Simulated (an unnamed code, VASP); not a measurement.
Two plane-wave programs on C

File INCAR:

```
PREC     = Accurate       # precision mode
ENCUT    = 520            # plane-wave cutoff, eV
EDIFF    = 1E-6           # SCF threshold, eV
ISMEAR   = 0              # smearing method
SIGMA    = 0.05           # smearing width, eV
LREAL    = False          # projectors in reciprocal space
LASPH    = True           # aspherical terms in the spheres
NELM     = 60             # most SCF steps
ALGO     = Normal         # electronic algorithm
ISIF     = 2              # what is computed and relaxed
LWAVE    = False          # write WAVECAR
LCHARG   = True           # write CHGCAR
GGA      = PS             # functional
LELF     = True           # ELF
LVHAR    = True         
NBANDS   = 31             # bands
```

The input KPOINTS:

```
Automatic mesh
0
Gamma
  12 12 12
```

Contents of POSCAR:

```
C
1.0
    1.3411347369      0.6729936320     10.3162177860
   -1.3411347369      0.6729936320     10.3162177860
    0.0000000000     -1.3459872640     10.3162177860
C
10
Direct
    0.0248220069      0.0248220069      0.0248220069
    0.9751779931      0.9751779931      0.9751779931
    0.1086877374      0.1086877374      0.1086877374
    0.8913122626      0.8913122626      0.8913122626
    0.1583652898      0.1583652898      0.1583652898
    0.8416347102      0.8416347102      0.8416347102
    0.3748635523      0.3748635523      0.3748635523
    0.6251364477      0.6251364477      0.6251364477
    0.4253181912      0.4253181912      0.4253181912
    0.5746818088      0.5746818088      0.5746818088
```

Input for the unnamed code:

```yaml
crystal:
  lattice:
    - [1.3411347369, 0.672993632, 10.316217786]
    - [-1.3411347369, 0.672993632, 10.316217786]
    - [0.0, -1.345987264, 10.316217786]
  atoms:
    - { symbol: C, position: [0.0248220069, 0.0248220069, 0.0248220069] }
    - { symbol: C, position: [0.9751779931, 0.9751779931, 0.9751779931] }
    - { symbol: C, position: [0.1086877374, 0.1086877374, 0.1086877374] }
    - { symbol: C, position: [0.8913122626, 0.8913122626, 0.8913122626] }
    - { symbol: C, position: [0.1583652898, 0.1583652898, 0.1583652898] }
    - { symbol: C, position: [0.8416347102, 0.8416347102, 0.8416347102] }
    - { symbol: C, position: [0.3748635523, 0.3748635523, 0.3748635523] }
    - { symbol: C, position: [0.6251364477, 0.6251364477, 0.6251364477] }
    - { symbol: C, position: [0.4253181912, 0.4253181912, 0.4253181912] }
    - { symbol: C, position: [0.5746818088, 0.5746818088, 0.5746818088] }
basis:
  ecutwfc: 520.0
kpoints:
  mp_grid: { grid: [12, 12, 12] }
hamiltonian:
  xc: pbesol
  pseudopotentials: { kind: paw, paw: { folder: soft_1 } }
scf:
  occupations: { method: gaussian, width: 0.05 }
output:
  forces: true
  stress: true
  eigenvalues: true
```

Change from the starting cell: normal strain along x +0.0700, normal strain along y -0.0700.

Alike in both runs: task single point; functional PBEsol; k mesh 12 × 12 × 12; occupations gaussian, width 0.05 eV; no spin polarisation.

|  | VASP | unnamed code |
| --- | --- | --- |
| version | VASP 6.6.1 | unnamed code |
| potentials or method | VASP PAW PBE potentials, release 64 (C) | scalar-relativistic, plane waves, PAW |
| plane-wave cutoff (eV) | 520 | 520 |
| valence electrons in the cell | 40 | 40 |

The unnamed code gave:

- gap on the k mesh at the Fermi level (eV): 1.63
- least direct gap on the mesh (eV): 4.10
- pressure (GPa): 8.4
- traceless stress, the component that is largest in VASP (GPa): 79.45
- rms of the force components (eV/Å): 0.613

Q: What did VASP give for the same quantities?

A: gap on the k mesh at the Fermi level (eV): 1.62; least direct gap on the mesh (eV): 4.10; pressure (GPa): 9.5; traceless stress, the component that is largest in VASP (GPa): 79.87; rms of the force components (eV/Å): 0.636.

VASP's potentials were made for PBE, not for PBEsol, and the unnamed code warns of the same on its side. Atom by atom the forces differ by 0.023 eV/Å (rms over components).

How long it took:

- unnamed code: 33 s of wall time on 2 threads of an Arm Neoverse V1, started by `dft run input.yaml --threads 2 --pin off --max-ram 4096MiB --backend cpu --events-out ev --progress --plain --runs-dir out`.

Each time is that of a single run on a shared host, so it is rough. A run may also have computed things that aren't shown. The unnamed code was a development build.
